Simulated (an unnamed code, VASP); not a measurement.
## Two plane-wave programs on Pd

```
Pd
1.0
    -1.55522    1.55522    1.55522
     1.55522   -1.55522    1.55522
     1.55522    1.55522   -1.55522
Pd
1
Direct
  0.00000 0.00000 0.00000
```

Alike in both runs: functional r2SCAN; k mesh 14 × 14 × 14; occupations fermi-dirac, width 0.05 eV; collinear spin.

The unnamed code relaxed the structure, and its values are those at the end. VASP's run is a single point on that final structure, the one shown.

```csv
,VASP,unnamed code
version,VASP 6.6.1,unnamed code
potentials or method,"VASP PAW PBE potentials, release 64 (Pd)","plane waves (500 eV) with PAW, scalar-relativistic"
plane-wave cutoff (eV),520,500
valence electrons in the cell,10,18
```

|  | VASP | unnamed code | unnamed code less VASP |
| --- | --- | --- | --- |
| pressure (GPa) | 0.6 | 0.0 | -0.62 |
| net moment per atom (μB) | 0.00 | 0.00 | 0.000 |

VASP's potentials were made for PBE, not for r2SCAN. With one functional, cell and mesh, what is left measures potentials, basis and numerics. VASP's potentials hold 10 valence electrons a cell and the unnamed code's 18, so a difference there can come from the potentials and not from the codes. The unnamed code's warnings: seeded moment not kept.

Time and hardware:

|  | unnamed code | VASP |
| --- | --- | --- |
| wall time | 50 s | not given |
| run on | 1 thread | 1 core |
| processor | Intel Xeon Platinum 8259CL (Skylake/Cascade Lake) | AMD EPYC 9R45 (Zen 5) |
| launch command | `dft run input.yaml --threads 1 --pin off --max-ram 3584MiB --backend cpu --events-out ev --progress --plain --runs-dir out` | `mpirun -np 1 vasp_std > vasp.out` |

Each run was timed once on a shared host, so it is rough. The unnamed code's time covers its whole relaxation, of 5 steps. The unnamed code was a development build.
